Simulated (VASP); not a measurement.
# Al16O in VASP: notebook, part 2 of 2

VASP 6.6.1. The steps go on from the part before.

## 4. Single point, PBE

INCAR reads:

```
PREC = Accurate ; ENCUT = 520
EDIFF = 1E-6 ; ISMEAR = 0
SIGMA = 0.1 ; LREAL = Auto
LASPH = True ; NELM = 60
ALGO = Normal ; ISIF = 2
LWAVE = False ; LCHARG = False
LDIPOL = True ; IDIPOL = 3
DIPOL = 0.5 0.5 0.321 ; GGA = PE
NBANDS = 41
```

KPOINTS reads:

```
regular mesh
0
Gamma
  5 4 1
```

POSCAR reads:

```
Al16O
1.0
    5.7135165838      0.0000000000      0.0000000000
    0.0000000000      8.0801326417      0.0000000000
    0.0000000000      0.0000000000     19.7432787023
Al O
16 1
Direct
    0.2500000000      0.2500000000      0.2026005944
    0.2500000000      0.7500000000      0.2026005944
    0.7500000000      0.2500000000      0.2026005944
    0.7500000000      0.7500000000      0.2026005944
    0.0000000000      0.0000000000      0.2749482104
    0.0000000000      0.5000000000      0.2749482104
    0.5000000000      0.0000000000      0.2749482104
    0.5000000000      0.5000000000      0.2749482104
    0.2500000000      0.2500000000      0.3495466405
    0.2500000000      0.7500000000      0.3495466405
    0.7500000000      0.2500000000      0.3495466405
    0.7500000000      0.7500000000      0.3495466405
    0.0000000000      0.0000000000      0.4175232912
    0.0000000000      0.5000000000      0.4175232912
    0.5000000000      0.0000000000      0.4175232912
    0.5000000000      0.5000000000      0.4175232912
    0.1666666667      0.0500000000      0.4828248897
```

Potentials or basis: VASP PAW PBE potentials, release 64 (Al, O).

Run with:

```console
$ cat potpaw_PBE.64/Al/POTCAR potpaw_PBE.64/O/POTCAR > POTCAR
$ mpirun -np 1 vasp_std > vasp.out
```

OUTCAR:

```text
PREC = Accurate
   ENCUT = 520
   EDIFF = 1E-6
   ISMEAR = 0
   LREAL = Auto
   LASPH = True
   NELM = 60
   ISIF = 2
   GGA = PE

 ion  position               nearest neighbor table
   1  0.250  0.250  0.203-   3 2.86   3 2.86   6 2.86   7 2.86   8 2.86   5 2.86   9 2.90
   2  0.250  0.750  0.203-   4 2.86   4 2.86   6 2.86   7 2.86   8 2.86   5 2.86  10 2.90
   3  0.750  0.250  0.203-   1 2.86   1 2.86   6 2.86   7 2.86   8 2.86   5 2.86  11 2.90
   4  0.750  0.750  0.203-   2 2.86   2 2.86   6 2.86   7 2.86   8 2.86   5 2.86  12 2.90
   5  0.000  0.000  0.275-  13 2.81   7 2.86   7 2.86   4 2.86   1 2.86   2 2.86   3 2.86  11 2.88
                            12 2.88   9 2.88  10 2.88
   6  0.000  0.500  0.275-  14 2.81   8 2.86   8 2.86   4 2.86   1 2.86   2 2.86   3 2.86  11 2.88
                            12 2.88   9 2.88  10 2.88
   7  0.500  0.000  0.275-  15 2.81   5 2.86   5 2.86   4 2.86   1 2.86   2 2.86   3 2.86  11 2.88
                            12 2.88   9 2.88  10 2.88
   8  0.500  0.500  0.275-  16 2.81   6 2.86   6 2.86   4 2.86   1 2.86   2 2.86   3 2.86  11 2.88
                            12 2.88   9 2.88  10 2.88
   9  0.250  0.250  0.350-  13 2.81  14 2.81  15 2.81  16 2.81  11 2.86  11 2.86   7 2.88   8 2.88
                             5 2.88   6 2.88   1 2.90
  10  0.250  0.750  0.350-  13 2.81  14 2.81  15 2.81  16 2.81  12 2.86  12 2.86   7 2.88   8 2.88
                             5 2.88   6 2.88   2 2.90
  11  0.750  0.250  0.350-  13 2.81  14 2.81  15 2.81  16 2.81   9 2.86   9 2.86   7 2.88   8 2.88
[... 5 lines left out ...]
  14  0.000  0.500  0.418-   9 2.81  10 2.81  11 2.81  12 2.81   6 2.81  16 2.86  16 2.86
  15  0.500  0.000  0.418-  17 2.34  10 2.81  11 2.81  12 2.81   9 2.81   7 2.81  13 2.86  13 2.86

  16  0.500  0.500  0.418-   9 2.81  10 2.81  11 2.81  12 2.81   8 2.81  14 2.86  14 2.86
  17  0.167  0.050  0.483-  13 1.65  15 2.34

  LATTYP: Found a simple orthorhombic cell.
 ALAT       =     5.7135165838
 B/A-ratio  =     1.4142135624
 C/A-ratio  =     3.4555388810

  Lattice vectors:

 A1 = (   5.7135165838,   0.0000000000,   0.0000000000)
 A2 = (   0.0000000000,   8.0801326417,   0.0000000000)
 A3 = (   0.0000000000,   0.0000000000,  19.7432787023)

Analysis of symmetry for initial positions (statically):
=====================================================================
 Subroutine PRICEL returns:
 Original cell was already a primitive cell.

 Routine SETGRP: Setting up the symmetry group for a
 simple orthorhombic supercell.

 Subroutine GETGRP returns: Found  1 space group operations
 (whereof  1 operations were pure point group operations)
 out of a pool of  8 trial point group operations.

The static configuration has the point symmetry C_1 .

Analysis of symmetry for dynamics (positions and initial velocities):
=====================================================================
 Subroutine PRICEL returns:
 Original cell was already a primitive cell.

 Routine SETGRP: Setting up the symmetry group for a
 simple orthorhombic supercell.

 Subroutine GETGRP returns: Found  1 space group operations
 (whereof  1 operations were pure point group operations)
 out of a pool of  8 trial point group operations.

The dynamic configuration has the point symmetry C_1 .

 Subroutine INISYM returns: Found  1 space group operations
 (whereof  1 operations are pure point group operations),
 and found     1 'primitive' translations

[... 98 lines left out ...]
   NGX,Y,Z   is equivalent  to a cutoff of  12.22, 12.34, 12.63 a.u.
   NGXF,Y,Z  is equivalent  to a cutoff of  24.44, 24.69, 25.26 a.u.
 SYSTEM =  unknown system
   PREC   = accura    normal or accurate (medium, high low for compatibility)
   ISTART =      0    job   : 0-new  1-cont  2-samecut
   ICHARG =      2    charge: 1-file 2-atom 10-const
   ISPIN  =      1    spin polarized calculation?
   LNONCOLLINEAR =      F non collinear calculations
   LSORBIT =      F    spin-orbit coupling
   LASPH  =      T    aspherical Exc in radial PAW
   ENCUT  =  520.0 eV  38.22 Ry    6.18 a.u.  10.62 15.02 36.71*2*pi/ulx,y,z
   NELM   =     60;   NELMIN=  2; NELMDL= -5     # of ELM steps
   EDIFF  = 0.1E-05   stopping-criterion for ELM
   LREAL  =      T    real-space projection
   EDIFFG = 0.1E-04   stopping-criterion for IOM
   NSW    =      0    number of steps for IOM
   IBRION =     -1    ionic relax: 0-MD 1-quasi-New 2-CG
   NFREE  =      0    steps in history (QN), initial steepest desc. (CG)
   ISIF   =      2    stress and relaxation
   ISYM   =      2    0-nonsym 1-usesym 2-fastsym
   POTIM  = 0.5000    time-step for ionic-motion
   TEBEG  =    0.0;   TEEND  =   0.0 temperature during run
   PSTRESS=    0.0 pullay stress
   NELECT =      54.0000    total number of electrons
   NUPDOWN=      -1.0000    fix difference up-down
   EMIN   =  10.00;   EMAX   =-10.00  energy-range for DOS
   EFERMI =   0.00;   METHOD = LEGACY
   ISMEAR =     0;   SIGMA  =   0.10  broadening in eV -4-tet -1-fermi 0-gaus
   EFERMI_NEDOS =   21; number of points for ismear=-14 and -15
   IALGO  =     38    algorithm
   IMIX   =      4    mixing-type and parameters
     AMIX     =   0.40;   BMIX     =  1.00
     AMIX_MAG =   1.60;   BMIX_MAG =  1.00
  volume/ion in A,a.u.               =      53.62       361.82
  Fermi-wavevector in a.u.,A,eV,Ry     =   0.638203  1.206029  5.541699  0.407303
  Thomas-Fermi vector in A             =   1.703466
   LORBIT       =      0    0 simple, 1 ext, 2 COOP (PROOUT), +10 PAW based schemes
   GGA     = PE    functional components
   LHFCALC =     F    Hartree Fock is set to
   AEXX    =    0.0000 exact exchange contribution
   IVDW    =     0    specifies the selected vdW correction
   LEPSILON=     F    determine dielectric tensor
   LRPA    =     F    only Hartree local field effects (RPA)
 non-spin polarized calculation
 Gauss-broadening in eV      SIGMA  =   0.10
  energy-cutoff  :      520.00
  volume of cell :      911.47
 maximum number of plane-waves:     24626
   NGX = 21   NGY = 31   NGZ = 73

 dipolmoment           0.000000      0.000000     -0.026947 electrons x Angstroem

 number of electron      53.9999995 magnetization

 dipolmoment           0.000000      0.000000      0.257867 electrons x Angstroem

 Free energy of the ion-electron system (eV)
  ---------------------------------------------------
  ext. energy  EPLUGINS =         0.00000000
  ---------------------------------------------------
  free energy    TOTEN  =       -62.14679598 eV

  energy without entropy =      -62.11621911  energy(sigma->0) =      -62.13150755

 E-fermi :  -0.7862     XC(G=0):  -4.0510

 val. band max:       -0.8078263978   @ k =   0.0000   0.2500   0.0000
 cond. band min:      -0.7734545347   @ k =   0.4000   0.0000   0.0000
 fundamental gap:      0.0343718631
 Fermi energy:        -0.7861758193

 k-point     1 :       0.0000    0.0000    0.0000
  band No.  band energies     occupation
      1     -18.2597      2.00000
      2     -10.9963      2.00000
      3      -8.8175      2.00000
      4      -8.7725      2.00000
      5      -8.4932      2.00000
      6      -6.6430      2.00000
[... 451 lines left out ...]
     38       1.9809      0.00000
     39       2.2088      0.00000
 [bands above 39 left out]

------------------------ aborting loop because EDIFF is reached ----------------------------------------

 vacuum level on the upper side and lower side of the slab       (xc-potential included)         0.475        -0.509

  FORCE on cell =-STRESS in cart. coord.  units (eV):
  Direction    XX          YY          ZZ          XY          YZ          ZX
  --------------------------------------------------------------------------------------
  -------------------------------------------------------------------------------------
  Total      -13.5928957     -2.3189715     -1.0820648      0.7107917     -0.3641345      3.3421180
  in kB      -23.8935845     -4.0762868     -1.9020529      1.2494293     -0.6400755      5.8747732
  external PRESSURE =      -9.9573080 kB  Pullay stress =       0.0000000 kB

 VOLUME and BASIS-vectors are now :
 -----------------------------------------------------------------------------
  energy-cutoff  :      520.00
  volume of cell :      911.47
      direct lattice vectors                 reciprocal lattice vectors
     5.713516584  0.000000000  0.000000000     0.175023558  0.000000000  0.000000000
     0.000000000  8.080132642  0.000000000     0.000000000  0.123760345  0.000000000
     0.000000000  0.000000000 19.743278702     0.000000000  0.000000000  0.050650149

 POSITION                                       TOTAL-FORCE (eV/Angst)
 -----------------------------------------------------------------------------------
      1.42838      2.02003      4.00000         0.007321      0.032745      0.162976
      1.42838      6.06010      4.00000        -0.014755     -0.054622      0.186433
      4.28514      2.02003      4.00000         0.015137     -0.021600      0.279644
      4.28514      6.06010      4.00000         0.042397     -0.033992      0.300697
      0.00000      0.00000      5.42838        -0.117805      0.070842     -0.135770
      0.00000      4.04007      5.42838         0.004475      0.039459     -0.262706
[... 9 lines left out ...]
      2.85676      4.04007      8.24328        -0.040563     -0.003071      0.025183
      0.95225      0.40401      9.53255         2.660347     -0.033634      0.063031
 -----------------------------------------------------------------------------------
    total drift:                               -0.000811     -0.000177     -0.007337

  FREE ENERGIE OF THE ION-ELECTRON SYSTEM (eV)
  ---------------------------------------------------
  free  energy   TOTEN  =       -62.1467959841 eV

  energy  without entropy=      -62.1162191139  energy(sigma->0) =      -62.13150755

 vacuum level on the upper side and lower side of the slab         4.289         3.274
```

Wall time 7.5 min (1 thread of Intel Xeon 6975P-C (Granite Rapids), shared host); peak memory 0.84 GiB.

Results:

* Free energy: -62.1468 eV
* Largest force: 2.661 eV/Å
* Band gap on the k mesh: zero (bands 27 and 28 overlap by 0.66 eV)

Forces on the atoms (eV/Å):
```
Al   0.007  0.033  0.163
Al  -0.015 -0.055  0.186
Al   0.015 -0.022  0.280
Al   0.042 -0.034  0.301
Al  -0.118  0.071 -0.136
Al   0.004  0.039 -0.263
Al   0.077  0.064 -0.199
Al   0.004  0.023 -0.235
Al   0.005  0.178 -0.203
Al   0.038 -0.085 -0.147
Al  -0.060 -0.087 -0.016
Al  -0.006  0.064  0.064
Al  -1.711 -0.421 -0.930
Al   0.048 -0.018  0.034
Al  -0.950  0.286  1.011
Al  -0.041 -0.003  0.025
O    2.660 -0.034  0.063
```

## 5. Single point, PBE

INCAR reads:

```
PREC = Accurate ; ENCUT = 520
EDIFF = 1E-6 ; ISMEAR = 0
SIGMA = 0.1 ; LREAL = Auto
LASPH = T ; NELM = 80
ALGO = Normal ; ISIF = 2
LWAVE = F ; LCHARG = F
LDIPOL = T ; IDIPOL = 3
DIPOL = 0.5 0.5 0.318 ; GGA = PE
NBANDS = 41
```

KPOINTS reads:

```
Automatic mesh
0
Gamma
  5 4 1
```

Changes to POSCAR since step 4:

```diff
@@ -24,2 +24,2 @@
     0.5000000000      0.5000000000      0.4175232912
-    0.1666666667      0.0500000000      0.4828248897
+    0.0833333333      0.2000000000      0.4284378369
```

Run with:

```console
$ cat potpaw_PBE.64/Al/POTCAR potpaw_PBE.64/O/POTCAR > POTCAR
$ mpirun -np 1 vasp_std > vasp.out
```

Wall time 8.3 min (1 thread of Intel Xeon 6975P-C (Granite Rapids), shared host); peak memory 0.83 GiB.

Results (log left out):

```
Free energy            : -62.4335 eV
Largest force          : 2.264 eV/Å
Band gap on the k mesh : zero (bands 27 and 28 overlap by 0.59 eV)
```

Forces on the atoms (eV/Å):
```
Al   0.120 -0.048  0.260
Al   0.107 -0.036  0.266
Al  -0.125 -0.001  0.172
Al  -0.040 -0.055  0.217
Al  -0.096 -0.017 -0.257
Al  -0.028 -0.125 -0.044
Al  -0.073 -0.051 -0.054
Al   0.024  0.022 -0.217
Al   0.245  0.087 -0.105
Al  -0.005  0.290  0.083
Al  -0.469  0.102 -0.241
Al  -0.042  0.118 -0.046
Al  -0.727 -2.143 -0.064
Al  -0.025  0.044  0.094
Al   0.540 -0.495  0.021
Al   0.206  0.185 -0.097
O    0.389  2.124  0.013
```

Levels at points of the mesh, in eV from the Fermi level:
| k point | band 25 | band 26 | band 27 | band 28 | band 29 | band 30 |
| --- | --- | --- | --- | --- | --- | --- |
| (0.00, 0.00, 0.00) | -0.79 | -0.44 | -0.36 | -0.14 | 0.26 | 0.47 |
| (0.00, 0.50, 0.00) | -0.80 | -0.54 | -0.47 | -0.02 | 0.32 | 0.40 |

## 6. Single point, PBE

INCAR reads:

```
ALGO = Normal ; DIPOL = 0.5 0.5 0.319
EDIFF = 1E-7 ; ENCUT = 520
GGA = PE ; IDIPOL = 3
ISIF = 2 ; ISMEAR = 0
LASPH = True ; LCHARG = False
LDIPOL = True ; LREAL = Auto
LWAVE = False ; NBANDS = 41
NELM = 60 ; PREC = Accurate
SIGMA = 0.1
```

KPOINTS reads:

```
k-points
0
Gamma
  5 4 1
```

Changes to POSCAR since step 5:

```diff
@@ -24,2 +24,2 @@
     0.5000000000      0.5000000000      0.4175232912
-    0.0833333333      0.2000000000      0.4284378369
+    0.1666666667      0.1500000000      0.4470235839
```

Potentials or basis: VASP PAW PBE potentials, release 64 (Al, O).

Run with:

```console
$ cat potpaw_PBE.64/Al/POTCAR potpaw_PBE.64/O/POTCAR > POTCAR
$ mpirun -np 1 vasp_std > vasp.out
```

OUTCAR:

```text
EDIFF = 1E-7
   ENCUT = 520
   GGA = PE
   ISIF = 2
   ISMEAR = 0
   LASPH = True
   LREAL = Auto
   NELM = 60
   PREC = Accurate

 ion  position               nearest neighbor table
   1  0.250  0.250  0.203-   3 2.86   3 2.86   6 2.86   7 2.86   8 2.86   5 2.86   9 2.90
   2  0.250  0.750  0.203-   4 2.86   4 2.86   6 2.86   7 2.86   8 2.86   5 2.86  10 2.90
   3  0.750  0.250  0.203-   1 2.86   1 2.86   6 2.86   7 2.86   8 2.86   5 2.86  11 2.90
   4  0.750  0.750  0.203-   2 2.86   2 2.86   6 2.86   7 2.86   8 2.86   5 2.86  12 2.90
   5  0.000  0.000  0.275-  13 2.81   7 2.86   7 2.86   4 2.86   1 2.86   2 2.86   3 2.86  11 2.88
                            12 2.88   9 2.88  10 2.88
   6  0.000  0.500  0.275-  14 2.81   8 2.86   8 2.86   4 2.86   1 2.86   2 2.86   3 2.86  11 2.88
                            12 2.88   9 2.88  10 2.88
[... 708 lines left out ...]
 -----------------------------------------------------------------------------
  energy-cutoff  :      520.00
  volume of cell :      911.47
      direct lattice vectors                 reciprocal lattice vectors
     5.713516584  0.000000000  0.000000000     0.175023558  0.000000000  0.000000000
     0.000000000  8.080132642  0.000000000     0.000000000  0.123760345  0.000000000
     0.000000000  0.000000000 19.743278702     0.000000000  0.000000000  0.050650149

 POSITION                                       TOTAL-FORCE (eV/Angst)
 -----------------------------------------------------------------------------------
      1.42838      2.02003      4.00000         0.084021     -0.041610      0.212413
      1.42838      6.06010      4.00000         0.028304     -0.029651      0.203897
      4.28514      2.02003      4.00000        -0.097033      0.037947      0.174768
      4.28514      6.06010      4.00000        -0.002209     -0.096286      0.230634
      0.00000      0.00000      5.42838        -0.090549      0.104234     -0.099726
      0.00000      4.04007      5.42838        -0.070836      0.043061     -0.183974
[... 9 lines left out ...]
      2.85676      4.04007      8.24328         0.069668      0.115644     -0.077170
      0.95225      1.21202      8.82571         2.928069      1.637811      0.028575
 -----------------------------------------------------------------------------------
    total drift:                               -0.000203     -0.001211     -0.000938

  FREE ENERGIE OF THE ION-ELECTRON SYSTEM (eV)
  ---------------------------------------------------
  free  energy   TOTEN  =       -62.3801800525 eV

  energy  without entropy=      -62.3498719147  energy(sigma->0) =      -62.36502598

 vacuum level on the upper side and lower side of the slab         3.702         3.567
```

It took 8.5 min on 1 thread of Intel Xeon 6975P-C (Granite Rapids), shared host; peak memory 0.84 GiB.

Results:

```
Free energy            : -62.3802 eV
Largest force          : 3.383 eV/Å
Band gap on the k mesh : zero (bands 27 and 28 overlap by 0.65 eV)
```

Forces on the atoms (eV/Å):
```
Al   0.084 -0.042  0.212
Al   0.028 -0.030  0.204
Al  -0.097  0.038  0.175
Al  -0.002 -0.096  0.231
Al  -0.091  0.104 -0.100
Al  -0.071  0.043 -0.184
Al  -0.045  0.089 -0.076
Al   0.124  0.040 -0.246
Al  -0.215 -0.213  0.803
Al   0.029  0.231  0.185
Al  -0.352  0.029 -0.339
Al   0.015 -0.033 -0.064
Al  -2.336 -2.252 -0.958
Al  -0.017  0.092 -0.011
Al  -0.054  0.246  0.218
Al   0.070  0.116 -0.077
O    2.928  1.638  0.029
```

## 7. Summary

| cell | gap on the mesh (eV) | largest force (eV/Å) |
| --- | --- | --- |
| as given, atomic positions A | none | 1.15 |
| as given, atomic positions B | none | 1.01 |
| as given, atomic positions C | none | 2.66 |
| as given, atomic positions D | none | 2.26 |
| as given, atomic positions E | none | 3.38 |

Alike in all rows: task single point; level PBE; potentials or basis VASP PAW PBE potentials, release 64 (Al, O); no spin polarisation; k mesh 5 × 4 × 1; cutoff (eV) 520; smearing gaussian 0.1 eV.

Total energies depend on the potentials used, so only differences within one code and one set of settings carry meaning.

The gap in the log of VASP goes by the Fermi energy; the results here count the filled bands.